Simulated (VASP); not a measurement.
Wanted: the native input for a VASP 6.6.1 run.

```
Task                   : single point
Functional             : PBEsol
Potentials or basis    : VASP PAW PBE potentials, release 64 (Li_sv)
Cutoff                 : 750 eV
k mesh                 : 14 × 14 × 8
Occupations            : fermi-dirac, width 0.1 eV
Spin                   : no spin polarisation
Dipole correction      : no
Further INCAR settings : ALGO = Normal; EDIFF = 1e-06; NBANDS = 10
```

The structure of Li lies in POSCAR:

```
Li
1.0
    3.0552949053      0.0000000000      0.0000000000
   -1.5276474527      2.6459630040      0.0000000000
    0.0000000000      0.0000000000      4.9953145732
Li
2
Direct
    0.3333333333      0.6666666667      0.2500000000
    0.6666666667      0.3333333333      0.7500000000
```

This isn't the form of Li at room conditions, which is bcc.

The input as run:

INCAR

```
SYSTEM = Li
PREC     = Accurate       ! precision mode
ENCUT    = 750            ! plane-wave cutoff, eV
EDIFF    = 1E-6           ! SCF threshold, eV
ISMEAR   = -1             ! smearing method
SIGMA    = 0.1            ! smearing width, eV
LREAL    = .FALSE.        ! projectors in reciprocal space
LASPH    = .TRUE.         ! aspherical terms in the spheres
NELM     = 120            ! most SCF steps
ALGO     = Normal         ! electronic algorithm
ISIF     = 2              ! what is computed and relaxed
LWAVE    = .FALSE.        ! write WAVECAR
LCHARG   = .TRUE.         ! write CHGCAR
GGA      = PS             ! functional
LELF     = .TRUE.         ! ELF
LVHAR    = .TRUE.       
NBANDS   = 10             ! bands
GGA_COMPAT= .FALSE.
```

KPOINTS

```
Automatic mesh
0
G
  14 14 8
  0 0 0
```

Potentials or basis: VASP PAW PBE potentials, release 64 (Li_sv).

The run is started by

```bash
$ cat potpaw_PBE.64/Li_sv/POTCAR > POTCAR
$ mpirun -np 1 vasp_std > vasp.out
```

It gave:

* Pressure: -0.1 GPa
* Band gap on the k mesh: zero (bands 3 and 4 overlap by 4.37 eV)

Caveat: the PAW data sets were made with another functional, which shifts forces and pressure a little.

Run time: 93 s on 1 thread of Intel Xeon 8259CL (shared host), peak memory 0.21 GiB.
